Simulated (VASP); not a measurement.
Here is a VASP 6.6.1 calculation.

Contents of INCAR:

```
SYSTEM = ScAl3
PREC = Accurate
ENCUT = 600
EDIFF = 1E-6
ISMEAR = -1
SIGMA = 0.15
LREAL = .False.
LASPH = .True.
NELM = 60
ALGO = Fast
ISIF = 3
LWAVE = .False.
LCHARG = .False.
GGA = PS
IBRION = 2
NSW = 80
EDIFFG = -0.001
PSTRESS = 220.0
```

KPOINTS

```
Automatic mesh
0
Gamma
  10 10 10
  0 0 0
```

The input POSCAR:

```
ScAl3
1.0
    3.9414167322      0.0000000000      0.0000000000
    0.0000000000      3.9414167322      0.0000000000
    0.0000000000      0.0000000000      3.9414167322
Sc Al
1 3
Direct
    0.0000000000      0.0000000000      0.0000000000
    0.5000000000      0.0000000000      0.5000000000
    0.0000000000      0.5000000000      0.5000000000
    0.5000000000      0.5000000000      0.0000000000
```

Potentials or basis: VASP PAW PBE potentials, release 64 (Sc_sv, Al).

Run with:

```console
$ cat potpaw_PBE.64/Sc_sv/POTCAR potpaw_PBE.64/Al/POTCAR > POTCAR
$ mpirun -np 1 vasp_std > vasp.out
```

Question: What does it give for the space group after relaxing (to 0.1 Å)?

Answer: Pm-3m (No. 221).

Question: Predict the band gap on the k mesh.

Answer: Zero (bands 10 and 11 overlap by 4.39 eV).

Question: Estimate the relaxed volume.

Answer: 14.26 Å³/atom.

Step by step:
```
step  energy change (eV)  largest force (eV/Å)  pressure (GPa)  volume (Å³)
   1              0.0000                0.0000           11.21        61.23
   2              1.2584                0.0000           38.21        52.54
   3              0.4169                0.0000           21.81        57.11
   4              0.4279                0.0000           22.02        57.03
   5              0.4263                0.0000           22.00        57.04
```

Caveat: the cell is relaxed towards a set pressure, so the run minimises the enthalpy, not the energy; the PAW data sets were made with another functional, which shifts forces and pressure a little.

Time and hardware: the PBEsol cell relaxation behind this (4 atoms in its input) took 3.7 min of wall time on one MPI rank of AMD EPYC 7R43 (Zen 3). The host was shared, so the time is rough.
